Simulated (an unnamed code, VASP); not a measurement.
ScAl2 in VASP and in the unnamed code

```xyz
3
Lattice="3.0594 0.0000 0.0000 -1.5297 2.6495 0.0000 0.0000 0.0000 7.1333" Properties=species:S:1:pos:R:3 pbc="T T T"
Sc    0.0000    0.0000    0.0000
Al    0.0000    1.7664    4.6865
Al    1.5297    0.8832    2.4468
```

Alike in both runs: functional PBE; k mesh 18 × 18 × 8; occupations gaussian, width 0.1 eV; no spin polarisation.

The unnamed code relaxed the structure, and its values are those at the end. VASP's run is a single point on that final structure, the one shown.

|  | VASP | unnamed code |
| --- | --- | --- |
| version | VASP 6.6.1 | unnamed code |
| potentials or method | VASP PAW PBE potentials, release 64 (Sc_sv, Al) | scalar-relativistic, plane waves, PAW |
| plane-wave cutoff (eV) | 520 | 420 |
| valence electrons in the cell | 17 | 17 |

The unnamed code gave:

- gap on the k mesh at the Fermi level (eV): none
- pressure (GPa): 0.0
- rms of the force components (eV/Å): 0.001

Question: What did VASP give for the same quantities?

Answer: gap on the k mesh at the Fermi level (eV): none; pressure (GPa): 0.0; rms of the force components (eV/Å): 0.004.

A gap of «none» marks a metal or a gap that the smearing closes.

Cost of the runs:

|  | VASP | unnamed code |
| --- | --- | --- |
| wall time | not given | 25 s |
| run on | 1 core | 1 thread |
| processor | Intel Xeon 6975P-C (Granite Rapids) | Arm Neoverse V1 |
| launch command | `mpirun -np 1 vasp_std > vasp.out` | `dft run input.yaml --threads 1 --pin off --max-ram 2048MiB --backend cpu --events-out ev --progress --plain --runs-dir out` |

Each run was timed once on a host shared with other jobs, which can slow it. The unnamed code's time covers its whole relaxation, of 2 steps. The unnamed code was a development build.
